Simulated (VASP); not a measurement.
Input of a VASP 6.6.1 run:

INCAR

```
  ALGO = Normal
  EDIFF = 1E-6
  ENCUT = 600
  GGA = PE
  GGA_COMPAT = False
  ISIF = 2
  ISMEAR = -1
  LASPH = True
  LCHARG = True
  LELF = True
  LREAL = False
  LVHAR = True
  LWAVE = False
  NBANDS = 34
  NELM = 120
  PREC = Accurate
  SIGMA = 0.01
```

The input KPOINTS:

```
k-points
0
Gamma
  4 4 4
```

Contents of POSCAR:

```
SiO2
1.0
    5.0208191071      0.0000000000      0.0000000000
   -2.5104095535      4.3481568945      0.0000000000
    0.0000000000      0.0000000000      5.5092742690
Si O
3 6
Direct
    0.0000000001      0.4764746796      0.3333333401
    0.5235253202      0.5235253201      0.0000000000
    0.4764746803     -0.0000000001      0.6666666601
    0.1585801202      0.7441372194      0.5388504801
    0.5855571104      0.8414198794      0.8721838102
    0.2558627801      0.4144428998      0.2055171400
    0.4144429003      0.2558627797      0.7944828601
    0.8414198803      0.5855571101      0.1278161900
    0.7441372204      0.1585801201      0.4611495201
```

Potentials or basis: VASP PAW PBE potentials, release 64 (Si, O).

Run with:

```sh
$ cat potpaw_PBE.64/Si/POTCAR potpaw_PBE.64/O/POTCAR > POTCAR
$ mpirun -np 1 vasp_std > vasp.out
```

Problem. Predict the pressure.

Solution. -0.2 GPa.

Problem. Estimate the band gap on the k mesh.

Solution. 5.70 eV (least direct gap 6.01 eV).

Problem. Predict the largest force.

Solution. 0.017 eV/Å.

Forces on the atoms (eV/Å):
```
Si   0.006 -0.011  0.000
Si   0.006  0.011  0.000
Si  -0.013  0.000  0.000
O    0.016 -0.004 -0.007
O   -0.011 -0.012 -0.007
O   -0.005  0.015 -0.007
O    0.016  0.004  0.007
O   -0.005 -0.015  0.007
O   -0.011  0.012  0.007
```

A k mesh can miss the band edges.

Timing: the PBE single point behind this (9 atoms in its input) took 69 s (wall time) on one MPI rank of Intel Xeon 8481C. The host was shared with other jobs.
